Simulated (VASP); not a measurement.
Wanted: the native input for a VASP 6.6.1 run.

| Property | Result |
| --- | --- |
| Task | single point |
| Functional | PBEsol |
| Potentials or basis | VASP PAW PBE potentials, release 64 (Al, Co) |
| Cutoff | 520 eV |
| k mesh | 22 × 22 × 22 |
| Occupations | gaussian, width 0.15 eV |
| Spin | no spin polarisation |
| Dipole correction | no |
| Further INCAR settings | ALGO = Fast; EDIFF = 1e-06; NBANDS = 13 |

The structure of AlCo lies in POSCAR:

```
AlCo
1.0
    2.7520208976      0.0000000000      0.0000000000
    0.0000000000      2.7520208976      0.0000000000
    0.0000000000      0.0000000000      2.8225855360
Al Co
1 1
Direct
    0.0000000000      0.0000000000      0.0000000000
    0.5000000000      0.5000000000      0.5000000000
```

This cell differs from its parent crystal: strain -0.025 along x and y, +0.000 along z.

One way to write it, as run:

INCAR

```
SYSTEM = AlCo
ALGO = Fast ; EDIFF = 1E-6
ENCUT = 520 ; GGA = PS
ISIF = 2 ; ISMEAR = 0
LASPH = .TRUE. ; LCHARG = .FALSE.
LREAL = .FALSE. ; LWAVE = .FALSE.
NBANDS = 13 ; NELM = 100
PREC = Accurate ; SIGMA = 0.15
```

KPOINTS

```
k-points
0
G
  22 22 22
  0 0 0
```

Potentials or basis: VASP PAW PBE potentials, release 64 (Al, Co).

Command:

```sh
$ cat potpaw_PBE.64/Al/POTCAR potpaw_PBE.64/Co/POTCAR > POTCAR
$ mpirun -np 1 vasp_std > vasp.out
```

Results of the run:

* Pressure: 10.5 GPa
* Band gap on the k mesh: zero (bands 6 and 7 overlap by 2.61 eV)

Caveat: the cell differs from its parent crystal (strain -0.025 along x and y, +0.000 along z); the cell stands under pressure; the PAW data sets were made with another functional, which shifts forces and pressure a little; the run has no spin polarisation.

It took 4.1 min on 1 thread of Intel Xeon 8259CL, on a shared host, peak memory 0.37 GiB.
